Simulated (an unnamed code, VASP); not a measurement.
**ScAl2: VASP beside the unnamed code**

```
Sc Al
1.0
     0.00000    3.77765    3.77765
     3.77765    0.00000    3.77765
     3.77765    3.77765    0.00000
Sc Al
2 4
Direct
  0.50000 0.50000 0.50000
  0.75000 0.75000 0.75000
  0.12500 0.12500 0.12500
  0.62500 0.12500 0.12500
  0.12500 0.62500 0.12500
  0.12500 0.12500 0.62500
```

Alike in both runs: task single point; functional PBEsol; k mesh 8 × 8 × 8; no spin polarisation.

|  | VASP | unnamed code |
| --- | --- | --- |
| version | VASP 6.6.1 | unnamed code |
| potentials or method | VASP PAW PBE potentials, release 64 (Sc_sv, Al) | scalar-relativistic, plane waves, PAW |
| plane-wave cutoff (eV) | 520 | 420 |
| occupations | methfessel-paxton of order 1, width 0.02 eV | cold, width 0.02 eV |
| valence electrons in the cell | 34 | 34 |

|  | VASP | unnamed code | unnamed code less VASP |
| --- | --- | --- | --- |
| gap on the k mesh at the Fermi level (eV) | none | none | - |
| pressure (GPa) | -0.9 | -1.1 | -0.12 |

VASP's potentials were made for PBE, not for PBEsol. A gap of «none» marks a metal or a gap that the smearing closes.

Run times:

|  | VASP | unnamed code |
| --- | --- | --- |
| wall time | not given | 9.4 s |
| run on | 1 core | 1 thread |
| processor | Intel Xeon 6975P-C (Granite Rapids) | Intel Xeon at 2.5 GHz (Skylake/Cascade Lake) |
| launch command | `mpirun -np 1 vasp_std > vasp.out` | `dft run input.yaml --threads 1 --pin off --max-ram 2560MiB --backend cpu --events-out ev --progress --plain --runs-dir out` |

Each time is that of a single run on a host shared with other jobs, which can slow it. A run may also have computed things that aren't shown. The unnamed code was a development build.
